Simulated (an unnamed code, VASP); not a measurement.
# Hg in VASP and in the unnamed code

```
CELL_PARAMETERS angstrom
8.40720 0.00000 0.00000
-4.20360 7.28085 0.00000
0.00000 0.00000 5.14995
ATOMIC_POSITIONS crystal
Hg 0.00000 0.00000 0.00000
Hg 0.33333 0.66667 0.50000
Hg 0.66667 0.33333 0.50000
```

Alike in both runs: functional RPBE; k mesh 7 × 7 × 10; occupations fermi-dirac, width 0.1 eV; no spin polarisation.

The unnamed code relaxed the structure, and its values are those at the end. VASP's run is a single point on that final structure, the one shown.

|  | VASP | unnamed code |
| --- | --- | --- |
| version | VASP 6.6.1 | unnamed code |
| potentials or method | VASP PAW PBE potentials, release 64 (Hg) | plane waves (420 eV) with PAW, scalar-relativistic |
| plane-wave cutoff (eV) | 520 | 420 |
| valence electrons in the cell | 36 | 60 |

```csv
,VASP,unnamed code,unnamed code less VASP
pressure (GPa),0.0,0.0,+0.02
```

VASP's potentials were made for PBE, not for RPBE. VASP's potentials hold 36 valence electrons a cell and the unnamed code's 60, so a difference there can come from the potentials and not from the codes.

Spin-orbit coupling is off throughout.

Cost of the runs:

|  | VASP | unnamed code |
| --- | --- | --- |
| wall time | not given | 170 s |
| run on | 1 core | 2 threads |
| processor | virtual AMD Turin | Arm Neoverse V1 |
| launch command | `mpirun -np 1 vasp_std > vasp.out` | not recorded |

Each time is that of a single run on a host shared with other jobs, which can slow it. The unnamed code's time covers its whole relaxation, of 33 steps. The unnamed code was a development build.
